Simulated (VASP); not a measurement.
# LiHF2: single point with PBEsol

The system is LiHF2.

```xyz
4
Lattice="2.9742 0.0000 0.0000 1.3899 2.6294 0.0000 -2.1644 -1.3041 4.2015" Properties=species:S:1:pos:R:3 pbc="T T T"
Li    0.0000    0.0000    0.0000
H    -1.0822   -0.6520    2.1008
F    -0.7092   -0.4273    3.1541
F     2.9089    1.7526    1.0474
```

```
Program                : VASP 6.6.1
Task                   : single point
Functional             : PBEsol
Potentials or basis    : VASP PAW PBE potentials, release 64 (Li_sv, H, F)
Cutoff                 : 750 eV
k mesh                 : 7 × 7 × 5
Occupations            : gaussian, width 0.01 eV
Spin                   : no spin polarisation
Dipole correction      : no
Further INCAR settings : ALGO = Normal; EDIFF = 1e-06; NBANDS = 17
```

- Pressure: 0.1 GPa
- Largest force: 0.162 eV/Å
- Band gap on the k mesh: 8.35 eV (least direct gap 8.46 eV)

Forces in eV/Å, atoms in the order of the input:
```
Li   0.000  0.000  0.000
H    0.000  0.000  0.000
F   -0.019 -0.011  0.160
F    0.019  0.011 -0.160
```

Stress tensor (GPa, compression positive):
```
-0.71  0.67 -1.40
 0.67 -1.41 -0.84
-1.40 -0.84  2.30
```

Levels at points of the mesh, in eV from the valence-band top:
| k point | band 7 | band 8 | band 9 | band 10 | band 11 | band 12 |
| --- | --- | --- | --- | --- | --- | --- |
| (0.00, 0.00, 0.00) | -0.25 | -0.23 | -0.11 | 8.35 | 12.69 | 17.60 |

It took 80 s on 1 thread of Intel Xeon 8481C (shared host), peak memory 0.21 GiB.

Caveat: the PAW data sets were made with another functional, which shifts forces and pressure a little. A k mesh can miss the band edges.
